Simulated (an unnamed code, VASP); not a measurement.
Two plane-wave programs on CdSe

INCAR

```
SYSTEM = CdSe
  PREC = Accurate
  ENCUT = 600
  EDIFF = 1E-6
  ISMEAR = -1
  SIGMA = 0.05
  LREAL = .False.
  LASPH = .True.
  NELM = 60
  ALGO = Normal
  ISIF = 3
  LWAVE = .False.
  LCHARG = .False.
  GGA = PE
  IBRION = 2
  NSW = 60
  EDIFFG = -0.005
```

The input KPOINTS:

```
Automatic mesh
0
Gamma
  9 9 5
  0 0 0
```

File POSCAR:

```
CdSe
1.0
    4.3963526359      0.0000000000      0.0000000000
   -2.1981763180      3.8073530667      0.0000000000
    0.0000000000      0.0000000000      7.1660547966
Cd Se
2 2
Direct
    0.3333333333      0.6666666667      0.0000000000
    0.6666666667      0.3333333333      0.5000000000
    0.3333333333      0.6666666667      0.3760000000
    0.6666666667      0.3333333333      0.8760000000
```

Input for the unnamed code:

```yaml
crystal:
  lattice:
    - [4.3963526359, 0.0, 0.0]
    - [-2.198176318, 3.8073530667, 0.0]
    - [0.0, 0.0, 7.1660547966]
  atoms:
    - { symbol: Cd, position: [0.3333333333, 0.6666666667, 0.0] }
    - { symbol: Cd, position: [0.6666666667, 0.3333333333, 0.5] }
    - { symbol: Se, position: [0.3333333333, 0.6666666667, 0.376] }
    - { symbol: Se, position: [0.6666666667, 0.3333333333, 0.876] }
kpoints:
  mp_grid: { grid: [9, 9, 5] }
scf:
  occupations: { method: fermi_dirac, width: 0.05 }
hamiltonian:
  xc: pbe
  pseudopotentials: { kind: paw }
output:
  forces: true
  stress: true
relax:
  f_tol: 0.005
  max_steps: 40
  cell: {}
```

Alike in both runs: task relaxation of cell and atoms; functional PBE; k mesh 9 × 9 × 5; occupations fermi-dirac, width 0.05 eV; no spin polarisation.

|  | VASP | unnamed code |
| --- | --- | --- |
| version | VASP 6.6.1 | unnamed code |
| potentials or method | VASP PAW PBE potentials, release 64 (Cd, Se) | PAW with the unnamed code's default frozen-core files, scalar-relativistic |
| plane-wave cutoff (eV) | 600 | 420 |
| valence electrons in the cell | 36 | 72 |

VASP gave:

* relaxed volume (Å³/atom): 29.89
* relaxed length of the cell vector where the two differ most in proportion (Å): 4.391

Problem. Which values does the unnamed code return?

Solution. Relaxed volume (Å³/atom): 29.76; relaxed length of the cell vector where the two differ most in proportion (Å): 4.383.

VASP's potentials hold 36 valence electrons a cell and the unnamed code's 72, so a difference there can come from the potentials and not from the codes.

How long it took:

|  | unnamed code | VASP |
| --- | --- | --- |
| wall time | 22 s | not given |
| run on | 1 thread | 1 core |
| processor | Intel Xeon 6975P-C (Granite Rapids) | Intel Xeon Platinum 8259CL (Skylake/Cascade Lake) |
| launch command | `dft run input.yaml --threads 1 --pin off --max-ram 3072MiB --backend cpu --events-out ev --progress --plain --runs-dir out` | `mpirun -np 1 vasp_std > vasp.out` |

Each time is that of a single run on a host shared with other jobs, which can slow it. The unnamed code's time covers its whole relaxation, of 4 steps. The unnamed code was a development build.
